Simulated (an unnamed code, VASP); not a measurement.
One calculation of Mo, two programs

```
Mo
1.0
    -1.33611    1.33611    2.18285
     1.33611   -1.33611    2.18285
     1.33611    1.33611   -2.18285
Mo
1
Cartesian
  0.0000 0.0000 0.0000
```

Alike in both runs: task relaxation of cell and atoms; functional PBEsol; k mesh 22 × 22 × 22; occupations gaussian, width 0.1 eV; no spin polarisation.

|  | VASP | unnamed code |
| --- | --- | --- |
| version | VASP 6.6.1 | unnamed code |
| potentials or method | VASP PAW PBE potentials, release 64 (Mo_sv) | scalar-relativistic, plane waves, PAW |
| plane-wave cutoff (eV) | 600 | 420 |
| valence electrons in the cell | 14 | 14 |

The unnamed code gave:

| Item | Value |
| --- | --- |
| gap on the k mesh at the Fermi level, each at its own relaxed structure (eV) | none |
| relaxed volume (Å³/atom) | 15.65 |
| relaxed length of the cell vector where the two differ most in proportion (Å) | 2.948 |

Question: What did VASP give for the same quantities?

Answer: gap on the k mesh at the Fermi level, each at its own relaxed structure (eV): none; relaxed volume (Å³/atom): 15.68; relaxed length of the cell vector where the two differ most in proportion (Å): 2.949.

VASP's potentials were made for PBE, not for PBEsol. A gap of «none» marks a metal or a gap that the smearing closes.
